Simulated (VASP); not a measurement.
Write the native input for VASP 6.6.1 that does the following.

* Task: single point
* Functional: LDA
* Potentials or basis: VASP PAW LDA potentials, release 64 (Ce)
* Cutoff: 500 eV
* k mesh: 10 × 10 × 10
* Occupations: fermi-dirac, width 0.1 eV
* Spin: collinear spin, ferromagnetic start
* Starting moments: [1.0] μB
* Dipole correction: no
* Further INCAR settings: ALGO = Normal; EDIFF = 1e-06; NBANDS = 16

The structure of Ce lies in POSCAR:

```
Ce
1.0
    0.0000000000      2.5806000000      2.5806000000
    2.5806000000      0.0000000000      2.5806000000
    2.5806000000      2.5806000000      0.0000000000
Ce
1
Direct
    0.0000000000      0.0000000000      0.0000000000
```

These files were run (other wordings do the same):

INCAR

```
ALGO = Normal ; EDIFF = 1E-6
ENCUT = 500 ; GGA_COMPAT = False
ISIF = 2 ; ISMEAR = -1
ISPIN = 2 ; LASPH = True
LCHARG = True ; LELF = True
LMAXMIX = 6 ; LORBIT = 11
LREAL = False ; LVHAR = True
LWAVE = False ; MAGMOM = 1
NBANDS = 16 ; NELM = 200
PREC = Accurate ; SIGMA = 0.1
```

KPOINTS

```
k-points
0
Gamma
  10 10 10
```

Potentials or basis: VASP PAW LDA potentials, release 64 (Ce).

Command:

```sh
$ cat potpaw_LDA.64/Ce/POTCAR > POTCAR
$ mpirun -np 1 vasp_std > vasp.out
```

Results of the run:

```json
{
  "Pressure": "-8.7 GPa",
  "Net moment": "0.58 μB per cell",
  "Site moments": "Ce +0.51 μB",
  "Valence electrons inside the program's atomic spheres": "Ce 9.68"
}
```

Caveat: the magnetic or orbital state may not be the lowest; the cell stands under tension.

Run time: 68 s on 1 thread of Intel(R) Xeon(R) Processor (Emerald Rapids) (shared host), peak memory 0.19 GiB.
